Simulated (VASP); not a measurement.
# CoO (Fm-3m) in VASP: notebook

CoO is run at these levels: PBE+U; tasks: single point.

All numbers are computed with VASP 6.6.1; they aren't measurements. Logs are shortened: lines on timing, memory, paths and dates and some standing lists are left out, and cuts for length are marked.

## (1) The cell of the first run

It takes space group Fm-3m (No. 225, cubic). The conventional cell has a = 4.271 Å, b = 4.271 Å, c = 4.271 Å, α = 90.00°, β = 90.00°, γ = 90.00°. Co (site symmetry m-3m) has 6 O at 2.14 Å within 2.8 Å. Within 2.8 Å of O (site symmetry m-3m) lie 6 Co at 2.14 Å.

## (2) Single point, PBE+U, collinear spin, ferromagnetic start

INCAR

```
  PREC = Accurate
  ENCUT = 700
  EDIFF = 1E-6
  ISMEAR = 0
  SIGMA = 0.15
  LREAL = False
  LASPH = True
  NELM = 200
  ALGO = Normal
  ISIF = 2
  LWAVE = False
  LCHARG = True
  ISPIN = 2
  MAGMOM = 2.79 0.28
  LORBIT = 11
  LMAXMIX = 4
  LDAU = True
  LDAUTYPE = 2
  LDAUL = 2 -1
  LDAUU = 3.32 0
  LDAUJ = 0 0
  LDAUPRINT = 1
  GGA = PE
  LELF = True
  LVHAR = True
  NBANDS = 22
  GGA_COMPAT = False
```

KPOINTS

```
regular mesh
0
Gamma
  18 18 18
```

POSCAR

```
CoO
1.0
    0.0000000000      2.1356054008      2.1356054008
    2.1356054008      0.0000000000      2.1356054008
    2.1356054008      2.1356054008      0.0000000000
Co O
1 1
Direct
    0.0000000000      0.0000000000      0.0000000000
    0.5000000000      0.5000000000      0.5000000000
```

Potentials or basis: VASP PAW PBE potentials, release 64 (Co_sv, O).

Launch:

```bash
cat potpaw_PBE.64/Co_sv/POTCAR potpaw_PBE.64/O/POTCAR > POTCAR
mpirun -np 1 vasp_std > vasp.out
```

OUTCAR:

```text
PREC = Accurate
   ENCUT = 700
   EDIFF = 1E-6
   ISMEAR = 0
   LREAL = False
   LASPH = True
   NELM = 200
   ISIF = 2
   ISPIN = 2
   LORBIT = 11
   GGA = PE

 ion  position               nearest neighbor table
   1  0.000  0.000  0.000-   2 2.14   2 2.14   2 2.14   2 2.14   2 2.14   2 2.14
   2  0.500  0.500  0.500-   1 2.14   1 2.14   1 2.14   1 2.14   1 2.14   1 2.14

  LATTYP: Found a face centered cubic cell.
 ALAT       =     4.2712108016

  Lattice vectors:

 A1 = (   0.0000000000,   2.1356054008,   2.1356054008)
 A2 = (   2.1356054008,   0.0000000000,   2.1356054008)
 A3 = (   2.1356054008,   2.1356054008,   0.0000000000)

Analysis of symmetry for initial positions (statically):
=====================================================================
 Subroutine PRICEL returns:
 Original cell was already a primitive cell.

 Routine SETGRP: Setting up the symmetry group for a
 face centered cubic supercell.

 Subroutine GETGRP returns: Found 48 space group operations
 (whereof 48 operations were pure point group operations)
 out of a pool of 48 trial point group operations.

The static configuration has the point symmetry O_h .

Analysis of symmetry for dynamics (positions and initial velocities):
=====================================================================
 Subroutine PRICEL returns:
 Original cell was already a primitive cell.

 Routine SETGRP: Setting up the symmetry group for a
 face centered cubic supercell.

 Subroutine GETGRP returns: Found 48 space group operations
 (whereof 48 operations were pure point group operations)
 out of a pool of 48 trial point group operations.

The dynamic configuration has the point symmetry O_h .

Analysis of structural, dynamic, and magnetic symmetry:
=====================================================================
 Subroutine PRICEL returns:
 Original cell was already a primitive cell.

 Routine SETGRP: Setting up the symmetry group for a
 face centered cubic supercell.

 Subroutine GETGRP returns: Found 48 space group operations
 (whereof 48 operations were pure point group operations)
 out of a pool of 48 trial point group operations.

The overall configuration has the point symmetry O_h .

 Subroutine INISYM returns: Found 48 space group operations
 (whereof 48 operations are pure point group operations),
 and found     1 'primitive' translations

----------------------------------------------------------------------------------------

                                     Primitive cell

  volume of cell :      19.4802

  direct lattice vectors                    reciprocal lattice vectors
     0.000000000  2.135605401  2.135605401    -0.234125649  0.234125649  0.234125649
     2.135605401  0.000000000  2.135605401     0.234125649 -0.234125649  0.234125649
     2.135605401  2.135605401  0.000000000     0.234125649  0.234125649 -0.234125649

  length of vectors
     3.020202122  3.020202122  3.020202122     0.405517519  0.405517519  0.405517519

  position of ions in fractional coordinates (direct lattice)
     0.000000000  0.000000000  0.000000000
     0.500000000  0.500000000  0.500000000

  ion indices of the primitive-cell ions
   primitive index   ion index
                 1           1
                 2           2

----------------------------------------------------------------------------------------

 KPOINTS: regular mesh

Automatic generation of k-mesh.
 Grid dimensions read from file:
 generate k-points for:   18   18   18

[... 57 lines left out ...]
   ISPIN  =      2    spin polarized calculation?
   LNONCOLLINEAR =      F non collinear calculations
   LSORBIT =      F    spin-orbit coupling
   LASPH  =      T    aspherical Exc in radial PAW
   ENCUT  =  700.0 eV  51.45 Ry    7.17 a.u.   6.52  6.52  6.52*2*pi/ulx,y,z
   NELM   =    200;   NELMIN=  2; NELMDL= -5     # of ELM steps
   EDIFF  = 0.1E-05   stopping-criterion for ELM
   LREAL  =      F    real-space projection
   EDIFFG = 0.1E-04   stopping-criterion for IOM
   NSW    =      0    number of steps for IOM
   IBRION =     -1    ionic relax: 0-MD 1-quasi-New 2-CG
   NFREE  =      0    steps in history (QN), initial steepest desc. (CG)
   ISIF   =      2    stress and relaxation
   ISYM   =      2    0-nonsym 1-usesym 2-fastsym
   POTIM  = 0.5000    time-step for ionic-motion
   TEBEG  =    0.0;   TEEND  =   0.0 temperature during run
   PSTRESS=    0.0 pullay stress
   NELECT =      23.0000    total number of electrons
   NUPDOWN=      -1.0000    fix difference up-down
   EMIN   =  10.00;   EMAX   =-10.00  energy-range for DOS
   EFERMI =   0.00;   METHOD = LEGACY
   ISMEAR =     0;   SIGMA  =   0.15  broadening in eV -4-tet -1-fermi 0-gaus
   EFERMI_NEDOS =   21; number of points for ismear=-14 and -15
   IALGO  =     38    algorithm
   IMIX   =      4    mixing-type and parameters
     AMIX     =   0.40;   BMIX     =  1.00
     AMIX_MAG =   1.60;   BMIX_MAG =  1.00
  volume/ion in A,a.u.               =       9.74        65.73
  Fermi-wavevector in a.u.,A,eV,Ry     =   1.730293  3.269781 40.734693  2.993915
  Thomas-Fermi vector in A             =   2.804877
   LORBIT       =     11    0 simple, 1 ext, 2 COOP (PROOUT), +10 PAW based schemes
 LDA+U is selected, type is set to LDAUTYPE =  2
   angular momentum for each species LDAUL =     2   -1
   U (eV)           for each species LDAUU =   3.3  0.0
   J (eV)           for each species LDAUJ =   0.0  0.0
   GGA     = PE    functional components
   LHFCALC =     F    Hartree Fock is set to
   AEXX    =    0.0000 exact exchange contribution
   IVDW    =     0    specifies the selected vdW correction
   LEPSILON=     F    determine dielectric tensor
   LRPA    =     F    only Hartree local field effects (RPA)
 spin polarized calculation
 Gauss-broadening in eV      SIGMA  =   0.15
  energy-cutoff  :      700.00
  volume of cell :       19.48
 maximum number of plane-waves:       869
 NGX is ok and might be reduce to    28

atom =   1  type =  1  l = 2

 onsite density matrix

spin component  1

  0.9243  0.0000  0.0000  0.0000 -0.0000
  0.0000  0.9243  0.0000  0.0000 -0.0000
  0.0000  0.0000  0.9550  0.0000 -0.0000
  0.0000  0.0000  0.0000  0.9243  0.0000
 -0.0000 -0.0000 -0.0000  0.0000  0.9550

spin component  2

  0.6066 -0.0000 -0.0000 -0.0000 -0.0000
 -0.0000  0.6066 -0.0000 -0.0000  0.0000
 -0.0000 -0.0000  0.0974 -0.0000 -0.0000
 -0.0000 -0.0000 -0.0000  0.6066 -0.0000
 -0.0000  0.0000 -0.0000 -0.0000  0.0974

 occupancies and eigenvectors

  o =  0.0974  v =  0.0000  0.0000  0.0000  0.0000  0.0000  0.0000  0.0000 -1.0000  0.0000 -0.0007      0.0000  0.0000  0.0000  0.0000  0.0000  0.0000  0.0000  0.0000  0.0000  0.0000
  o =  0.0974  v =  0.0000  0.0000  0.0000  0.0000  0.0000  0.0000  0.0000  0.0007 -0.0000 -1.0000      0.0000  0.0000  0.0000  0.0000  0.0000  0.0000  0.0000  0.0000  0.0000  0.0000
  o =  0.6066  v =  0.0000  0.0000  0.0000  0.0000  0.0000  0.0000  0.1292 -0.0000 -0.9916  0.0000      0.0000  0.0000  0.0000  0.0000  0.0000  0.0000  0.0000  0.0000  0.0000  0.0000
  o =  0.6066  v =  0.0000  0.0000  0.0000  0.0000  0.0000  0.0000  0.9916 -0.0000  0.1292  0.0000      0.0000  0.0000  0.0000  0.0000  0.0000  0.0000  0.0000  0.0000  0.0000  0.0000
  o =  0.6066  v =  0.0000  0.0000  0.0000  0.0000  0.0000  1.0000  0.0000  0.0000  0.0000  0.0000      0.0000  0.0000  0.0000  0.0000  0.0000  0.0000  0.0000  0.0000  0.0000  0.0000
  o =  0.9243  v =  0.0000 -0.9981 -0.0000  0.0610  0.0000  0.0000  0.0000  0.0000  0.0000  0.0000      0.0000  0.0000  0.0000  0.0000  0.0000  0.0000  0.0000  0.0000  0.0000  0.0000
  o =  0.9243  v =  0.0000  0.0610  0.0000  0.9981  0.0000  0.0000  0.0000  0.0000  0.0000  0.0000      0.0000  0.0000  0.0000  0.0000  0.0000  0.0000  0.0000  0.0000  0.0000  0.0000
  o =  0.9243  v =  1.0000  0.0000  0.0000  0.0000  0.0000  0.0000  0.0000  0.0000  0.0000  0.0000      0.0000  0.0000  0.0000  0.0000  0.0000  0.0000  0.0000  0.0000  0.0000  0.0000
  o =  0.9550  v =  0.0000  0.0000  0.0186 -0.0000  0.9998  0.0000  0.0000  0.0000  0.0000  0.0000      0.0000  0.0000  0.0000  0.0000  0.0000  0.0000  0.0000  0.0000  0.0000  0.0000
  o =  0.9550  v =  0.0000  0.0000 -0.9998 -0.0000  0.0186  0.0000  0.0000  0.0000  0.0000  0.0000      0.0000  0.0000  0.0000  0.0000  0.0000  0.0000  0.0000  0.0000  0.0000  0.0000

 number of electron      23.0000017 magnetization       2.9993002

 Free energy of the ion-electron system (eV)
  ---------------------------------------------------
  ext. energy  EPLUGINS =         0.00000000
  ---------------------------------------------------
  free energy    TOTEN  =       -11.06914621 eV

  energy without entropy =      -11.01991676  energy(sigma->0) =      -11.04453149

 E-fermi :   8.4856     XC(G=0): -12.6211

 val. band max:        8.4832946926   @ k =  -0.2222   0.2222   0.0556
 cond. band min:       8.4869240358   @ k =  -0.4444   0.3889   0.1667
 fundamental gap:      0.0036293431
 Fermi energy:         8.4855684632

 spin component 1

 k-point     1 :       0.0000    0.0000    0.0000
  band No.  band energies     occupation
      1     -88.2643      1.00000
      2     -51.5114      1.00000
      3     -51.5114      1.00000
      4     -51.5114      1.00000
      5     -11.1734      1.00000
      6       3.9478      1.00000
[... 1193 lines left out ...]
     21      35.9884      0.00000
     22      38.4071      0.00000

 [... further k-points ...]
[... 5 lines left out ...]
  --------------------------------------------------------------------------------------
  -------------------------------------------------------------------------------------
  Total       -0.2278590     -0.2278590     -0.2278590     -0.0000000      0.0000000      0.0000000
  in kB      -18.7406072    -18.7406072    -18.7406072     -0.0000000      0.0000000      0.0000000
  external PRESSURE =     -18.7406072 kB  Pullay stress =       0.0000000 kB

 VOLUME and BASIS-vectors are now :
 -----------------------------------------------------------------------------
  energy-cutoff  :      700.00
  volume of cell :       19.48
      direct lattice vectors                 reciprocal lattice vectors
     0.000000000  2.135605401  2.135605401    -0.234125649  0.234125649  0.234125649
     2.135605401  0.000000000  2.135605401     0.234125649 -0.234125649  0.234125649
     2.135605401  2.135605401  0.000000000     0.234125649  0.234125649 -0.234125649

 POSITION                                       TOTAL-FORCE (eV/Angst)
 -----------------------------------------------------------------------------------
      0.00000      0.00000      0.00000         0.000000     -0.000000      0.000000
      2.13561      2.13561      2.13561        -0.000000      0.000000     -0.000000
 -----------------------------------------------------------------------------------
    total drift:                                0.000000      0.000000      0.000000

  FREE ENERGIE OF THE ION-ELECTRON SYSTEM (eV)
  ---------------------------------------------------
  free  energy   TOTEN  =       -11.0691462144 eV

  energy  without entropy=      -11.0199167635  energy(sigma->0) =      -11.04453149

 total charge

# of ion       s       p       d       tot
------------------------------------------
    1        2.143   6.063   6.672  14.879
    2        1.548   3.454   0.000   5.001
--------------------------------------------------
tot          3.691   9.517   6.672  19.880

 magnetization (x)

# of ion       s       p       d       tot
------------------------------------------
    1        0.013   0.011   2.664   2.689
    2        0.025   0.226   0.000   0.251
--------------------------------------------------
tot          0.039   0.237   2.664   2.940
```

It took 4.2 min on 1 thread of Intel Xeon Platinum 8259CL at 2.50GHz (Skylake/Cascade Lake), shared host; peak memory 0.32 GiB.

Results:

| Item | Value |
| --- | --- |
| Free energy | -11.0691 eV |
| Pressure | -1.9 GPa |
| Band gap on the k mesh | zero (filled and empty bands overlap) |
| Net moment | 3.00 μB per cell |
| Site moments | Co +2.69; O +0.25 μB |
| Valence electrons inside the program's atomic spheres | Co 14.88; O 5.00 |

Eigenvalues of the final occupation matrices:
```
    site  spin  trace               eigenvalues
site 1 d     1   4.68  0.92 0.92 0.92 0.95 0.95
site 1 d     2   2.01  0.10 0.10 0.61 0.61 0.61
```

Caveat: a cell with one magnetic atom can't hold antiferromagnetic order, which such compounds often take. The state reached can hang on the start; a lower one may exist.

## (3) Single point, PBE+U, collinear spin, ferromagnetic start

INCAR

```
  PREC = Accurate
  ENCUT = 600
  EDIFF = 1E-6
  ISMEAR = 0
  SIGMA = 0.1
  LREAL = False
  LASPH = True
  NELM = 200
  ALGO = Normal
  ISIF = 2
  LWAVE = False
  LCHARG = False
  ISPIN = 2
  MAGMOM = 2.75 0.25
  LORBIT = 11
  LMAXMIX = 4
  LDAU = True
  LDAUTYPE = 2
  LDAUL = 2 -1
  LDAUU = 3.32 0
  LDAUJ = 0 0
  LDAUPRINT = 1
  GGA = PE
  NBANDS = 18
  GGA_COMPAT = False
```

KPOINTS

```
Automatic mesh
0
Gamma
  16 16 16
```

POSCAR is that of step 2.

Potentials or basis: VASP PAW PBE potentials, release 64 (Co, O).

Launch:

```bash
cat potpaw_PBE.64/Co/POTCAR potpaw_PBE.64/O/POTCAR > POTCAR
mpirun -np 1 vasp_std > vasp.out
```

Wall time 82 s (1 thread of Intel Xeon 8481C, shared host); peak memory 0.22 GiB.

The run converged. Its results:

```yaml
Free_energy: -11.3010 eV
Pressure: -3.4 GPa
Band_gap_on_the_k_mesh: zero (filled and empty bands overlap)
Net_moment: 3.00 μB per cell
Site_moments: Co +2.73; O +0.26 μB
Valence_electrons_inside_the_program's_atomic_spheres: Co 7.79; O 4.99
```

Levels at points of the mesh, in eV from the Fermi level:
Spin up:
```csv
k point,band 5,band 6,band 7,band 8,band 9,band 10,band 11,band 12,band 13,band 14
"(0.00, 0.00, 0.00)",-4.14,-4.14,-2.36,-2.36,-2.36,1.55,17.42,17.70,17.70,17.70
"(0.50, 0.00, 0.00)",-3.52,-3.52,-2.62,-0.16,-0.16,5.64,9.84,13.91,13.91,20.28
"(0.50, 0.50, 0.00)",-3.71,-3.58,-3.58,-3.24,-3.24,6.30,10.44,11.40,16.24,16.24
```
Spin down:
| k point | band 3 | band 4 | band 5 | band 6 | band 7 | band 8 | band 9 | band 10 |
| --- | --- | --- | --- | --- | --- | --- | --- | --- |
| (0.00, 0.00, 0.00) | -1.87 | -1.87 | -1.11 | -1.11 | -1.11 | 1.79 | 1.79 | 2.07 |
| (0.50, 0.00, 0.00) | -3.67 | -3.67 | -0.09 | -0.09 | 0.21 | 4.14 | 4.14 | 5.89 |
| (0.50, 0.50, 0.00) | -3.13 | -3.13 | -2.15 | 0.05 | 0.05 | 2.28 | 2.66 | 7.25 |

Eigenvalues of the final occupation matrices:
```tsv
site	spin	trace	eigenvalues
site 1 d	1	4.93	0.97 0.97 0.97 1.01 1.01
site 1 d	2	2.23	0.13 0.13 0.65 0.65 0.65
```

Caveat: the cell stands under tension; a cell with one magnetic atom can't hold antiferromagnetic order, which such compounds often take.

## (4) Single point, PBE+U, collinear spin, ferromagnetic start

INCAR

```
SYSTEM = CoO
PREC = Accurate ; ENCUT = 600
EDIFF = 1E-6 ; ISMEAR = 0
SIGMA = 0.1 ; LREAL = .False.
LASPH = .True. ; NELM = 200
ALGO = Normal ; ISIF = 2
LWAVE = .False. ; LCHARG = .False.
ISPIN = 2 ; MAGMOM = 2.75 0.25
LORBIT = 11 ; LMAXMIX = 4
LDAU = .True. ; LDAUTYPE = 2
LDAUL = 2 -1 ; LDAUU = 3.32 0
LDAUJ = 0 0 ; LDAUPRINT = 1
GGA = PE ; NBANDS = 18
GGA_COMPAT = .False.
```

KPOINTS

```
Automatic mesh
0
Gamma
  16 16 16
  0 0 0
```

POSCAR is that of step 3.

Potentials or basis: VASP PAW PBE potentials, release 64 (Co, O).

Launch:

```bash
cat potpaw_PBE.64/Co/POTCAR potpaw_PBE.64/O/POTCAR > POTCAR
mpirun -np 1 vasp_std > vasp.out
```

OUTCAR:

```text
SYSTEM = CoO
   PREC = Accurate
   ENCUT = 600
   EDIFF = 1E-6
   ISMEAR = 0
   LREAL = .False.
   LASPH = .True.
   NELM = 200
   ISIF = 2
   ISPIN = 2
   LORBIT = 11
   GGA = PE

 ion  position               nearest neighbor table
   1  0.000  0.000  0.000-   2 2.14   2 2.14   2 2.14   2 2.14   2 2.14   2 2.14
   2  0.500  0.500  0.500-   1 2.14   1 2.14   1 2.14   1 2.14   1 2.14   1 2.14

  LATTYP: Found a face centered cubic cell.
 ALAT       =     4.2712108016

  Lattice vectors:

 A1 = (   0.0000000000,   2.1356054008,   2.1356054008)
 A2 = (   2.1356054008,   0.0000000000,   2.1356054008)
 A3 = (   2.1356054008,   2.1356054008,   0.0000000000)

[... 1257 lines left out ...]

 VOLUME and BASIS-vectors are now :
 -----------------------------------------------------------------------------
  energy-cutoff  :      600.00
  volume of cell :       19.48
      direct lattice vectors                 reciprocal lattice vectors
     0.000000000  2.135605401  2.135605401    -0.234125649  0.234125649  0.234125649
     2.135605401  0.000000000  2.135605401     0.234125649 -0.234125649  0.234125649
     2.135605401  2.135605401  0.000000000     0.234125649  0.234125649 -0.234125649

 POSITION                                       TOTAL-FORCE (eV/Angst)
 -----------------------------------------------------------------------------------
      0.00000      0.00000      0.00000        -0.000000     -0.000000     -0.000000
      2.13561      2.13561      2.13561         0.000000      0.000000      0.000000
 -----------------------------------------------------------------------------------
    total drift:                                0.000000     -0.000000     -0.000000

  FREE ENERGIE OF THE ION-ELECTRON SYSTEM (eV)
  ---------------------------------------------------
  free  energy   TOTEN  =       -11.3009838032 eV

  energy  without entropy=      -11.2770903660  energy(sigma->0) =      -11.28903708

 total charge

# of ion       s       p       d       tot
------------------------------------------
    1        0.295   0.356   7.134   7.785
    2        1.549   3.445   0.000   4.994
--------------------------------------------------
tot          1.844   3.801   7.134  12.779

 magnetization (x)

# of ion       s       p       d       tot
------------------------------------------
    1        0.021   0.018   2.692   2.731
    2        0.023   0.233   0.000   0.256
--------------------------------------------------
tot          0.044   0.250   2.692   2.986
```

OSZICAR:

```text
N       E                     dE             d eps       ncg     rms          rms(c)
DAV:   1     0.910514817103E+02    0.91051E+02   -0.77488E+03 10722   0.112E+03
DAV:   2    -0.713351378115E+01   -0.98185E+02   -0.83571E+02 10922   0.240E+02
DAV:   3    -0.132244388343E+02   -0.60909E+01   -0.59719E+01 12130   0.634E+01
DAV:   4    -0.132884960299E+02   -0.64057E-01   -0.64003E-01 12406   0.622E+00
DAV:   5    -0.132898338488E+02   -0.13378E-02   -0.13376E-02 12812   0.900E-01    0.155E+01
DAV:   6    -0.118558299574E+02    0.14340E+01   -0.14783E+01 13526   0.633E+01    0.182E+01
DAV:   7    -0.112825579220E+02    0.57327E+00   -0.43568E+00 12288   0.410E+01    0.815E+00
DAV:   8    -0.112936496275E+02   -0.11092E-01   -0.27180E-01 12902   0.968E+00    0.441E+00
DAV:   9    -0.113200685195E+02   -0.26419E-01   -0.22697E-01 16238   0.786E+00    0.183E+00
DAV:  10    -0.113002496429E+02    0.19819E-01   -0.73333E-02 14804   0.543E+00    0.208E-01
DAV:  11    -0.113010298618E+02   -0.78022E-03   -0.85824E-03 13758   0.103E+00    0.128E-01
DAV:  12    -0.113009780412E+02    0.51821E-04   -0.47327E-04 13816   0.319E-01    0.623E-02
DAV:  13    -0.113009724528E+02    0.55883E-05   -0.92198E-05 15594   0.134E-01    0.290E-02
DAV:  14    -0.113009829248E+02   -0.10472E-04   -0.17631E-05 12462   0.484E-02    0.208E-02
DAV:  15    -0.113009838032E+02   -0.87849E-06   -0.23478E-06  9300   0.360E-02
   1 F= -.11300984E+02 E0= -.11289037E+02  d E =-.238934E-01  mag=     3.0000
```

Run time: 84 s. Hardware: 1 thread of Intel Xeon 8481C, shared host; peak memory 0.22 GiB.

Results:

```yaml
Free_energy: -11.3010 eV
Pressure: -3.4 GPa
Band_gap_on_the_k_mesh: zero (filled and empty bands overlap)
Net_moment: 3.00 μB per cell
Site_moments: Co +2.73; O +0.26 μB
Valence_electrons_inside_the_program's_atomic_spheres: Co 7.79; O 4.99
```

Eigenvalues of the final occupation matrices:
```csv
site,spin,trace,eigenvalues
site 1 d,1,4.93,0.97 0.97 0.97 1.01 1.01
site 1 d,2,2.23,0.13 0.13 0.65 0.65 0.65
```

Caveat: the cell stands under tension; a cell with one magnetic atom can't hold antiferromagnetic order, which such compounds often take. The state reached can hang on the start; a lower one may exist.
